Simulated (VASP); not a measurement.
Here is a VASP 6.6.1 calculation.

INCAR

```
ALGO = Fast ; EDIFF = 1E-7
ENCUT = 520 ; GGA = PS
ISIF = 2 ; ISMEAR = 0
LASPH = T ; LCHARG = F
LREAL = F ; LWAVE = F
NBANDS = 12 ; NELM = 60
PREC = Accurate ; SIGMA = 0.15
```

KPOINTS

```
k-points
0
Gamma
  20 20 20
```

Contents of POSCAR:

```
Zn
1.0
   -1.4841722663      1.5300745013      1.5453752463
    1.4841722663     -1.5300745013      1.5453752463
    1.4841722663      1.5300745013     -1.5453752463
Zn
1
Direct
    0.0000000000      0.0000000000      0.0000000000
```

Potentials or basis: VASP PAW PBE potentials, release 64 (Zn).

The run is started by

```sh
$ cat potpaw_PBE.64/Zn/POTCAR > POTCAR
$ mpirun -np 1 vasp_std > vasp.out
```

Q: Estimate the band gap on the k mesh.

A: Zero (bands 6 and 7 overlap by 4.86 eV).

Q: Predict the pressure.

A: 2.1 GPa.

Stress tensor (GPa, compression positive):
```
0.97 0.00 0.00
0.00 2.42 0.00
0.00 0.00 2.85
```

Caveat: the cell differs from its parent crystal (normal strain along x -0.0300, normal strain along z +0.0100); the PAW data sets were made with another functional, which shifts forces and pressure a little.

Cost: the PBEsol single point behind this took 2.3 min of wall time on one MPI rank of Intel Xeon Platinum 8259CL (Skylake/Cascade Lake). The host was shared with other jobs.
